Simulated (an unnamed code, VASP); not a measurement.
# Two plane-wave programs on Li2AlO

```xyz
4
Lattice="4.6869 -1.9408 0.0000 4.6869 1.9408 0.0000 -0.7645 0.0000 2.7998" Properties=species:S:1:pos:R:3 pbc="T T T"
Li    7.7232    0.0000    1.0463
Li    0.8861    0.0000    1.7534
Al    4.6869    0.0000    0.0000
O     0.0000    0.0000    0.0000
```

Alike in both runs: task single point; functional PBE; k mesh 6 × 6 × 6; occupations gaussian, width 0.1 eV; no spin polarisation.

|  | VASP | unnamed code |
| --- | --- | --- |
| version | VASP 6.6.1 | unnamed code |
| potentials or method | VASP PAW PBE potentials, release 64 (Li_sv, Al, O) | scalar-relativistic, plane waves, PAW |
| plane-wave cutoff (eV) | 750 | 420 |
| valence electrons in the cell | 15 | 15 |

```csv
,VASP,unnamed code,unnamed code less VASP
gap on the k mesh at the Fermi level (eV),none,none,-
pressure (GPa),-0.1,0.1,+0.17
"traceless stress, the component that is largest in VASP (GPa)",0.51,0.54,+0.029
rms of the force components (eV/Å),0.007,0.006,-0.0011
```

Atom by atom the forces differ by 0.001 eV/Å (rms over components). A gap of «none» marks a metal or a gap that the smearing closes.

The k mesh is coarse, so the values compare programs but aren't converged.

Run times:

|  | VASP | unnamed code |
| --- | --- | --- |
| wall time | not given | 1.8 s |
| run on | 1 core | 1 thread |
| processor | AMD EPYC (Zen 3) | Intel Xeon Platinum 8488C (Sapphire Rapids) |
| launch command | `mpirun -np 1 vasp_std > vasp.out` | `dft run input.yaml --threads 1 --pin off --max-ram 2560MiB --backend cpu --events-out ev --progress --plain --runs-dir out` |

Each run was timed once on a host shared with other jobs, which can slow it. A run may also have computed things that aren't shown. The unnamed code was a development build.
